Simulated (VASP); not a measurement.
# Ni (Pm-3n) in VASP: notebook

Runs on Ni. Level: PBE. Tasks: single point, relaxation of cell and atoms.

All numbers are computed with VASP 6.6.1; they aren't measurements. Logs are shortened: lines on timing, memory, paths and dates and some standing lists are left out, and cuts for length are marked.

**1. The cell of the first run**

Symmetry: Pm-3n, No. 223, cubic system. The conventional cell has a = 4.462 Å, b = 4.462 Å, c = 4.462 Å, α = 90.00°, β = 90.00°, γ = 90.00°. Within 3.3 Å of Ni (site symmetry m-3) lie 12 Ni at 2.49 Å. Ni (site symmetry -4m2) has 14 Ni at 2.23 to 2.73 Å within 3.0 Å.

**2. Single point, PBE**

The input, INCAR:

```
SYSTEM = Ni
PREC     = Accurate       ! precision mode
ENCUT    = 520            ! plane-wave cutoff, eV
EDIFF    = 1E-6           ! SCF threshold, eV
ISMEAR   = -1             ! smearing method
SIGMA    = 0.1            ! smearing width, eV
LREAL    = .FALSE.        ! projectors in reciprocal space
LASPH    = .TRUE.         ! aspherical terms in the spheres
NELM     = 80             ! most SCF steps
ALGO     = Normal         ! electronic algorithm
ISIF     = 2              ! what is computed and relaxed
LWAVE    = .FALSE.        ! write WAVECAR
LCHARG   = .FALSE.        ! write CHGCAR
GGA      = PE             ! functional
NBANDS   = 50             ! bands
```

The input, KPOINTS:

```
regular mesh
0
G
  6 6 6
  0 0 0
```

The input, POSCAR:

```
Ni
1.0
    4.4615525767      0.0000000000      0.0000000000
    0.0000000000      4.4615525767      0.0000000000
    0.0000000000      0.0000000000      4.4615525767
Ni
8
Direct
    1.0000000000      0.0000000000      0.0000000000
    0.5000000000      0.5000000000      0.5000000000
    0.2500000000      1.0000000000      0.5000000000
    0.7500000000      0.0000000000      0.5000000000
    0.5000000000      0.2500000000      0.0000000000
    0.5000000000      0.7500000000      1.0000000000
    0.0000000000      0.5000000000      0.2500000000
    0.0000000000      0.5000000000      0.7500000000
```

Potentials or basis: VASP PAW PBE potentials, release 64 (Ni).

Launch:

```sh
cat potpaw_PBE.64/Ni/POTCAR > POTCAR
mpirun -np 1 vasp_std > vasp.out
```

OUTCAR:

```text
SYSTEM = Ni
   PREC = Accurate
   ENCUT = 520
   EDIFF = 1E-6
   ISMEAR = -1
   LREAL = .FALSE.
   LASPH = .TRUE.
   NELM = 80
   ISIF = 2
   GGA = PE

 ion  position               nearest neighbor table
   1  0.000  0.000  0.000-   3 2.49   4 2.49   5 2.49   6 2.49   7 2.49   8 2.49   3 2.49   4 2.49
                             7 2.49   8 2.49   5 2.49   6 2.49
   2  0.500  0.500  0.500-   3 2.49   4 2.49   5 2.49   6 2.49   7 2.49   8 2.49   5 2.49   6 2.49
                             3 2.49   4 2.49   7 2.49   8 2.49
   3  0.250  0.000  0.500-   4 2.23   4 2.23   1 2.49   1 2.49   2 2.49   2 2.49   5 2.73   6 2.73
                             6 2.73   5 2.73   8 2.73   7 2.73   8 2.73   7 2.73
   4  0.750  0.000  0.500-   3 2.23   3 2.23   1 2.49   1 2.49   2 2.49   2 2.49   5 2.73   6 2.73
                             6 2.73   5 2.73   8 2.73   7 2.73   8 2.73   7 2.73
   5  0.500  0.250  0.000-   6 2.23   6 2.23   1 2.49   2 2.49   2 2.49   1 2.49   3 2.73   4 2.73
                             3 2.73   4 2.73   8 2.73   7 2.73   7 2.73   8 2.73
   6  0.500  0.750  0.000-   5 2.23   5 2.23   1 2.49   2 2.49   2 2.49   1 2.49   3 2.73   4 2.73
                             3 2.73   4 2.73   8 2.73   7 2.73   7 2.73   8 2.73
   7  0.000  0.500  0.250-   8 2.23   8 2.23   1 2.49   2 2.49   1 2.49   2 2.49   3 2.73   4 2.73
                             5 2.73   3 2.73   4 2.73   6 2.73   5 2.73   6 2.73
   8  0.000  0.500  0.750-   7 2.23   7 2.23   1 2.49   2 2.49   1 2.49   2 2.49   3 2.73   4 2.73
                             5 2.73   3 2.73   4 2.73   6 2.73   5 2.73   6 2.73

  LATTYP: Found a simple cubic cell.
 ALAT       =     4.4615525767

  Lattice vectors:

 A1 = (   4.4615525767,   0.0000000000,   0.0000000000)
 A2 = (   0.0000000000,   4.4615525767,   0.0000000000)
 A3 = (   0.0000000000,   0.0000000000,   4.4615525767)

Analysis of symmetry for initial positions (statically):
=====================================================================
 Subroutine PRICEL returns:
 Original cell was already a primitive cell.

 Routine SETGRP: Setting up the symmetry group for a
 simple cubic supercell.

 Subroutine GETGRP returns: Found 48 space group operations
 (whereof 24 operations were pure point group operations)
 out of a pool of 48 trial point group operations.

The static configuration has the point symmetry T_h .
 The point group associated with its full space group is O_h .

Analysis of symmetry for dynamics (positions and initial velocities):
=====================================================================
 Subroutine PRICEL returns:
 Original cell was already a primitive cell.

 Routine SETGRP: Setting up the symmetry group for a
 simple cubic supercell.

 Subroutine GETGRP returns: Found 48 space group operations
 (whereof 24 operations were pure point group operations)
 out of a pool of 48 trial point group operations.

The dynamic configuration has the point symmetry T_h .
 The point group associated with its full space group is O_h .

 Subroutine INISYM returns: Found 48 space group operations
 (whereof 24 operations are pure point group operations),
 and found     1 'primitive' translations

----------------------------------------------------------------------------------------

                                     Primitive cell

  volume of cell :      88.8092

  direct lattice vectors                    reciprocal lattice vectors
     4.461552577  0.000000000  0.000000000     0.224137222  0.000000000  0.000000000
     0.000000000  4.461552577  0.000000000     0.000000000  0.224137222  0.000000000
     0.000000000  0.000000000  4.461552577     0.000000000  0.000000000  0.224137222

  length of vectors
     4.461552577  4.461552577  4.461552577     0.224137222  0.224137222  0.224137222

  position of ions in fractional coordinates (direct lattice)
     0.000000000  0.000000000  0.000000000
     0.500000000  0.500000000  0.500000000
     0.250000000  0.000000000  0.500000000
     0.750000000  0.000000000  0.500000000
     0.500000000  0.250000000  0.000000000
     0.500000000  0.750000000  0.000000000
     0.000000000  0.500000000  0.250000000
     0.000000000  0.500000000  0.750000000

  ion indices of the primitive-cell ions
   primitive index   ion index
                 1           1
                 2           2
                 3           3
                 4           4
                 5           5
                 6           6
                 7           7
                 8           8

----------------------------------------------------------------------------------------

 KPOINTS: regular mesh

Automatic generation of k-mesh.
 Grid dimensions read from file:
 generate k-points for:    6    6    6

 Generating k-lattice:

  Cartesian coordinates                     Fractional coordinates (reciprocal lattice)
     0.037356204  0.000000000  0.000000000     0.166666667  0.000000000  0.000000000
[... 44 lines left out ...]
   LREAL  =      F    real-space projection
   EDIFFG = 0.1E-04   stopping-criterion for IOM
   NSW    =      0    number of steps for IOM
   IBRION =     -1    ionic relax: 0-MD 1-quasi-New 2-CG
   NFREE  =      0    steps in history (QN), initial steepest desc. (CG)
   ISIF   =      2    stress and relaxation
   ISYM   =      2    0-nonsym 1-usesym 2-fastsym
   POTIM  = 0.5000    time-step for ionic-motion
   TEBEG  =    0.0;   TEEND  =   0.0 temperature during run
   PSTRESS=    0.0 pullay stress
   NELECT =      80.0000    total number of electrons
   NUPDOWN=      -1.0000    fix difference up-down
   EMIN   =  10.00;   EMAX   =-10.00  energy-range for DOS
   EFERMI =   0.00;   METHOD = LEGACY
   ISMEAR =    -1;   SIGMA  =   0.10  broadening in eV -4-tet -1-fermi 0-gaus
   EFERMI_NEDOS =   21; number of points for ismear=-14 and -15
   IALGO  =     38    algorithm
   IMIX   =      4    mixing-type and parameters
     AMIX     =   0.40;   BMIX     =  1.00
     AMIX_MAG =   1.60;   BMIX_MAG =  1.00
  volume/ion in A,a.u.               =      11.10        74.91
  Fermi-wavevector in a.u.,A,eV,Ry     =   1.581074  2.987796 34.011768  2.499794
  Thomas-Fermi vector in A             =   2.681205
   LORBIT       =      0    0 simple, 1 ext, 2 COOP (PROOUT), +10 PAW based schemes
   GGA     = PE    functional components
   LHFCALC =     F    Hartree Fock is set to
   AEXX    =    0.0000 exact exchange contribution
   IVDW    =     0    specifies the selected vdW correction
   LEPSILON=     F    determine dielectric tensor
   LRPA    =     F    only Hartree local field effects (RPA)
 non-spin polarized calculation
  energy-cutoff  :      520.00
  volume of cell :       88.81
 maximum number of plane-waves:      2440
 NGX is ok and might be reduce to    36
   NGX = 17   NGY = 17   NGZ = 17

 number of electron      79.9999938 magnetization

 Free energy of the ion-electron system (eV)
  ---------------------------------------------------
  ext. energy  EPLUGINS =         0.00000000
  ---------------------------------------------------
  free energy    TOTEN  =       -42.77594183 eV

  energy without entropy =      -42.10234935  energy(sigma->0) =      -42.43914559

 E-fermi :   8.9565     XC(G=0): -13.1210

 val. band max:        8.9519747075   @ k =   0.3333   0.1667   0.1667
 cond. band min:       8.9597798859   @ k =   0.0000   0.0000   0.0000
 fundamental gap:      0.0078051784
 Fermi energy:         8.9565075767

 k-point     1 :       0.0000    0.0000    0.0000
  band No.  band energies     occupation
      1       0.2162      2.00000
      2       4.5057      2.00000
      3       4.5057      2.00000
      4       5.1127      2.00000
      5       5.5864      2.00000
      6       5.5864      2.00000
[... 42 lines left out ...]
     49      17.2705      0.00000
     50      17.2705      0.00000

 k-point     2 :       0.1667    0.0000    0.0000
  band No.  band energies     occupation
      1       0.4406      2.00000
      2       4.2748      2.00000
      3       4.6387      2.00000
      4       4.8464      2.00000
      5       5.5390      2.00000
      6       5.5390      2.00000
[... 946 lines left out ...]
 k-point    20 :       0.5000    0.5000    0.5000
  band No.  band energies     occupation
      1       4.7016      2.00000
      2       4.7016      2.00000
      3       4.7016      2.00000
      4       4.7016      2.00000
      5       4.7016      2.00000
      6       4.7016      2.00000
[... 42 lines left out ...]
     49      23.3126      0.00000
     50      23.3156      0.00000

------------------------ aborting loop because EDIFF is reached ----------------------------------------

  FORCE on cell =-STRESS in cart. coord.  units (eV):
  Direction    XX          YY          ZZ          XY          YZ          ZX
  --------------------------------------------------------------------------------------
  -------------------------------------------------------------------------------------
  Total       -0.0179666     -0.0179666     -0.0179666     -0.0000000     -0.0000000     -0.0000000
  in kB       -0.3241292     -0.3241292     -0.3241292     -0.0000000     -0.0000000     -0.0000000
  external PRESSURE =      -0.3241292 kB  Pullay stress =       0.0000000 kB

 VOLUME and BASIS-vectors are now :
 -----------------------------------------------------------------------------
  energy-cutoff  :      520.00
  volume of cell :       88.81
      direct lattice vectors                 reciprocal lattice vectors
     4.461552577  0.000000000  0.000000000     0.224137222  0.000000000  0.000000000
     0.000000000  4.461552577  0.000000000     0.000000000  0.224137222  0.000000000
     0.000000000  0.000000000  4.461552577     0.000000000  0.000000000  0.224137222

 POSITION                                       TOTAL-FORCE (eV/Angst)
 -----------------------------------------------------------------------------------
      0.00000      0.00000      0.00000         0.000000      0.000000      0.000000
      2.23078      2.23078      2.23078         0.000000      0.000000      0.000000
      1.11539      0.00000      2.23078         0.000000      0.000000     -0.000000
      3.34616      0.00000      2.23078        -0.000000      0.000000     -0.000000
      2.23078      1.11539      0.00000         0.000000     -0.000000     -0.000000
      2.23078      3.34616      0.00000        -0.000000      0.000000      0.000000
      0.00000      2.23078      1.11539        -0.000000     -0.000000      0.000000
      0.00000      2.23078      3.34616         0.000000     -0.000000     -0.000000
 -----------------------------------------------------------------------------------
    total drift:                                0.000000      0.000000     -0.000000

  FREE ENERGIE OF THE ION-ELECTRON SYSTEM (eV)
  ---------------------------------------------------
  free  energy   TOTEN  =       -42.7759418320 eV

  energy  without entropy=      -42.1023493505  energy(sigma->0) =      -42.43914559
```

It took 2.6 min on 1 thread of Intel Xeon 8259CL, shared host; peak memory 0.23 GiB.

What came out:

- Free energy: -42.7759 eV
- Pressure: 0.0 GPa
- Band gap on the k mesh: zero (bands 40 and 41 overlap by 0.13 eV)

Caveat: the run has no spin polarisation. Spin polarisation is off, so any magnetic state and its effect on volume and gap are missing.

**3. Single point, PBE**

The input, INCAR:

```
SYSTEM = Ni
PREC = Accurate ; ENCUT = 520
EDIFF = 1E-6 ; ISMEAR = -1
SIGMA = 0.1 ; LREAL = .False.
LASPH = .True. ; NELM = 80
ALGO = Normal ; ISIF = 2
LWAVE = .False. ; LCHARG = .True.
GGA = PE ; LELF = .True.
LVHAR = .True. ; NBANDS = 50
```

The input, KPOINTS:

```
regular mesh
0
Gamma
  8 8 8
  0 0 0
```

POSCAR is that of step 2.

Potentials or basis: VASP PAW PBE potentials, release 64 (Ni).

Launch:

```sh
cat potpaw_PBE.64/Ni/POTCAR > POTCAR
mpirun -np 1 vasp_std > vasp.out
```

It took 3.3 min on 1 thread of Intel Xeon 8259CL, shared host; peak memory 0.26 GiB.

Results (log left out):

| Property | Result |
| --- | --- |
| Free energy | -42.7664 eV |
| Pressure | 0.0 GPa |
| Band gap on the k mesh | zero (bands 40 and 41 overlap by 0.17 eV) |

Levels at points of the mesh, in eV from the Fermi level:
```
           k point  band 39  band 40  band 41  band 42  band 43  band 44
(0.00, 0.00, 0.00)     0.00     0.00     0.00     1.44     1.44     1.44
(0.50, 0.00, 0.00)    -0.01    -0.01     0.24     0.24     2.15     2.15
(0.50, 0.50, 0.00)    -0.14    -0.12     0.04     0.11     0.11     0.31
(0.50, 0.50, 0.50)    -0.27    -0.27     0.61     0.61     0.61     0.61
```

Caveat: the run has no spin polarisation. Spin polarisation is off, so any magnetic state and its effect on volume and gap are missing.

**4. Relaxation of cell and atoms, PBE**

This run uses another cell than the first one, of 10.94 Å³/atom.

The input, INCAR:

```
SYSTEM = Ni
PREC = Accurate
ENCUT = 600
EDIFF = 1E-6
ISMEAR = -1
SIGMA = 0.1
LREAL = .False.
LASPH = .True.
NELM = 60
ALGO = Normal
ISIF = 3
LWAVE = .False.
LCHARG = .False.
GGA = PE
IBRION = 2
NSW = 80
EDIFFG = -0.01
```

The input, KPOINTS:

```
regular mesh
0
Gamma
  6 6 6
  0 0 0
```

The input, POSCAR:

```
Ni
1.0
    4.4398105893      0.0000000000      0.0000000000
    0.0000000000      4.4398105893      0.0000000000
    0.0000000000      0.0000000000      4.4398105893
Ni
8
Direct
    0.0000000000      0.0000000000      0.0000000000
    0.5000000000      0.5000000000      0.5000000000
    0.2500000000      0.0000000000      0.5000000000
    0.7500000000      0.0000000000      0.5000000000
    0.5000000000      0.2500000000      0.0000000000
    0.5000000000      0.7500000000      0.0000000000
    0.0000000000      0.5000000000      0.2500000000
    0.0000000000      0.5000000000      0.7500000000
```

Launch:

```sh
cat potpaw_PBE.64/Ni/POTCAR > POTCAR
mpirun -np 1 vasp_std > vasp.out
```

Wall time 4.2 min (1 thread of Intel Xeon 8259CL, shared host); peak memory 0.25 GiB.

It converged, with:

| Quantity | Value |
| --- | --- |
| Free energy | -42.7730 eV |
| Relaxed volume | 11.09 Å³/atom |
| Relaxed cell | a = 4.461 Å, b = 4.461 Å, c = 4.461 Å, α = 90.00°, β = 90.00°, γ = 90.00° |
| Space group after relaxing (to 0.1 Å) | Pm-3n (No. 223) |
| Energy gained by relaxing | 1.3 meV/atom |
| Ionic steps | 3 |
| Pressure after relaxing | 0.1 GPa |
| Band gap on the k mesh | zero (bands 40 and 41 overlap by 0.13 eV) |

Step by step:
```csv
step,energy change (eV),largest force (eV/Å),pressure (GPa),volume (Å³)
1,0.0000,0.0000,2.73,87.52
2,-0.0021,0.0000,-2.23,89.90
3,-0.0104,0.0000,0.05,88.75
```

Final structure:
```xyz
8
Lattice="4.4606 0.0000 0.0000 0.0000 4.4606 0.0000 0.0000 0.0000 4.4606" Properties=species:S:1:pos:R:3 pbc="T T T"
Ni    0.0000    0.0000    0.0000
Ni    2.2303    2.2303    2.2303
Ni    1.1151    0.0000    2.2303
Ni    3.3454    0.0000    2.2303
Ni    2.2303    1.1151    0.0000
Ni    2.2303    3.3454    0.0000
Ni    0.0000    2.2303    1.1151
Ni    0.0000    2.2303    3.3454
```

Levels at points of the mesh, in eV from the Fermi level:
```csv
k point,band 37,band 38,band 39,band 40,band 41,band 42,band 43,band 44
"(0.00, 0.00, 0.00)",-0.19,-0.19,0.00,0.00,0.00,1.44,1.44,1.44
"(0.50, 0.00, 0.00)",-0.33,-0.33,-0.01,-0.01,0.24,0.24,2.15,2.15
"(0.50, 0.50, 0.00)",-0.29,-0.14,-0.14,-0.12,0.04,0.11,0.11,0.30
"(0.50, 0.50, 0.50)",-0.27,-0.27,-0.27,-0.27,0.61,0.61,0.61,0.61
```

Caveat: the run has no spin polarisation.

**5. Single point, PBE, collinear spin, ferromagnetic start**

This run uses another cell than the first one, of 11.14 Å³/atom.

The input, INCAR:

```
PREC     = Accurate       # precision mode
ENCUT    = 520            # plane-wave cutoff, eV
EDIFF    = 1E-7           # SCF threshold, eV
ISMEAR   = -1             # smearing method
SIGMA    = 0.05           # smearing width, eV
LREAL    = False          # projectors in reciprocal space
LASPH    = True           # aspherical terms in the spheres
NELM     = 150            # most SCF steps
ALGO     = Normal         # electronic algorithm
ISIF     = 2              # what is computed and relaxed
LWAVE    = False          # write WAVECAR
LCHARG   = True           # write CHGCAR
ISPIN    = 2              # spin polarisation
MAGMOM   = 0.8 0.8 0.8 0.8 0.8 0.8 0.8 0.8 # initial moments
LORBIT   = 11             # projections on sites
LMAXMIX  = 4              # l up to which the mixer works
GGA      = PE             # functional
LELF     = True           # ELF
LVHAR    = True         
NBANDS   = 54             # bands
```

The input, KPOINTS:

```
regular mesh
0
Gamma
  6 6 6
```

The input, POSCAR:

```
Ni
1.0
    4.4672663653      0.0000000000      0.0000000000
    0.0000000000      4.4672663653      0.0000000000
    0.0000000000      0.0000000000      4.4672663653
Ni
8
Direct
    0.0000000000      1.0000000000      0.0000000000
    0.5000000000      0.5000000000      0.5000000000
    0.2500000000      0.0000000000      0.5000000000
    0.7500000000      1.0000000000      0.5000000000
    0.5000000000      0.2500000000      1.0000000000
    0.5000000000      0.7500000000      0.0000000000
    0.0000000000      0.5000000000      0.2500000000
    0.0000000000      0.5000000000      0.7500000000
```

Launch:

```sh
cat potpaw_PBE.64/Ni/POTCAR > POTCAR
mpirun -np 1 vasp_std > vasp.out
```

Run time: 4 min. Hardware: 1 thread of Intel Xeon 8259CL, shared host; peak memory 0.31 GiB.

The run converged. Its results:

- Free energy: -42.7407 eV
- Pressure: -0.1 GPa
- Net moment: 4.53 μB per cell
- Site moments: Ni +0.58, +0.57 (each value once) μB
- Valence electrons inside the program's atomic spheres: Ni 9.29

Levels at points of the mesh, in eV from the Fermi level:
Spin up:
```
           k point  band 38  band 39  band 40  band 41  band 42  band 43  band 44  band 45  band 46  band 47
(0.00, 0.00, 0.00)    -0.67    -0.48    -0.48    -0.48     1.07     1.07     1.07     2.58     2.58     2.87
(0.50, 0.00, 0.00)    -0.80    -0.48    -0.48    -0.25    -0.25     1.88     1.88     2.38     2.38     4.34
(0.50, 0.50, 0.00)    -0.61    -0.61    -0.54    -0.46    -0.37    -0.37    -0.20     2.23     3.98     3.98
(0.50, 0.50, 0.50)    -0.74    -0.74    -0.74     0.22     0.22     0.22     0.22     0.22     0.22     0.41
```
Spin down:
| k point | band 34 | band 35 | band 36 | band 37 | band 38 | band 39 | band 40 | band 41 | band 42 | band 43 |
| --- | --- | --- | --- | --- | --- | --- | --- | --- | --- | --- |
| (0.00, 0.00, 0.00) | -0.26 | -0.26 | 0.02 | 0.02 | 0.02 | 0.20 | 0.20 | 0.20 | 1.55 | 1.55 |
| (0.50, 0.00, 0.00) | -0.21 | -0.18 | -0.18 | -0.16 | -0.16 | 0.18 | 0.18 | 0.46 | 0.46 | 2.15 |
| (0.50, 0.50, 0.00) | -0.37 | -0.16 | -0.16 | -0.08 | 0.01 | 0.04 | 0.04 | 0.23 | 0.29 | 0.29 |
| (0.50, 0.50, 0.50) | -0.14 | -0.14 | -0.14 | -0.09 | -0.09 | -0.09 | -0.09 | 0.73 | 0.73 | 0.73 |

**6. Overview**

```csv
task,spin,cell,k mesh,cutoff (eV),smearing,gap on the mesh (eV),pressure (GPa)
single point,off,"a = 4.462 Å, 8 atoms",6 × 6 × 6,520,fermi-dirac 0.1 eV,none,0.0
single point,off,"a = 4.462 Å, 8 atoms",8 × 8 × 8,520,fermi-dirac 0.1 eV,none,0.0
relaxation of cell and atoms,off,"relaxed from a = 4.440 Å, 8 atoms",6 × 6 × 6,600,fermi-dirac 0.1 eV,none,0.1
single point,"collinear, ferromagnetic start","a = 4.467 Å, 8 atoms",6 × 6 × 6,520,fermi-dirac 0.05 eV,none,-0.1
```

Alike in all rows: level PBE; potentials or basis VASP PAW PBE potentials, release 64 (Ni).

Total energies depend on the potentials used, so only differences within one code and one set of settings carry meaning.
